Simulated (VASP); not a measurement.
Wanted: the native input for a VASP 6.6.1 run.

| Quantity | Value |
| --- | --- |
| Task | single point |
| Functional | LDA |
| Potentials or basis | VASP PAW LDA potentials, release 64 (Pt, O, Se) |
| Cutoff | 520 eV |
| k mesh | 12 × 12 × 1 |
| Occupations | gaussian, width 0.01 eV |
| Spin | no spin polarisation |
| Dipole correction | yes |
| Further INCAR settings | ALGO = Normal; EDIFF = 1e-07; NBANDS = 18 |

The structure of PtSeO lies in POSCAR:

```
PtSeO
1.0
    3.4379100751      0.0000000000      0.0000000000
   -1.7189550376      2.9773174610      0.0000000000
    0.0000000000      0.0000000000     29.2963762120
Pt O Se
1 1 1
Direct
    0.0000000000      0.0000000000      0.3114578267
    0.3333333333      0.6666666667      0.3434677413
    0.6666666667      0.3333333333      0.2666901228
```

The input as run:

INCAR

```
SYSTEM = PtSeO
  PREC = Accurate
  ENCUT = 520
  EDIFF = 1E-7
  ISMEAR = 0
  SIGMA = 0.01
  LREAL = .False.
  LASPH = .True.
  NELM = 60
  ALGO = Normal
  ISIF = 2
  LWAVE = .False.
  LCHARG = .False.
  LDIPOL = .True.
  IDIPOL = 3
  DIPOL = 0.5 0.5 0.307
  GGA = CA
  NBANDS = 18
```

KPOINTS

```
regular mesh
0
Gamma
  12 12 1
  0 0 0
```

Potentials or basis: VASP PAW LDA potentials, release 64 (Pt, O, Se).

Run with:

```sh
$ cat potpaw_LDA.64/Pt/POTCAR potpaw_LDA.64/O/POTCAR potpaw_LDA.64/Se/POTCAR > POTCAR
$ mpirun -np 1 vasp_std > vasp.out
```

It gave:

The largest force is 0.475 eV/Å and the band gap on the k mesh is 0.74 eV (least direct gap 1.12 eV).

Caveat: spin-orbit coupling is left out, which moves the levels of the heavy elements.

Wall time 2.3 min on 1 thread of Intel(R) Xeon(R) 6975P-C (Granite Rapids), on a shared host, peak memory 0.42 GiB.
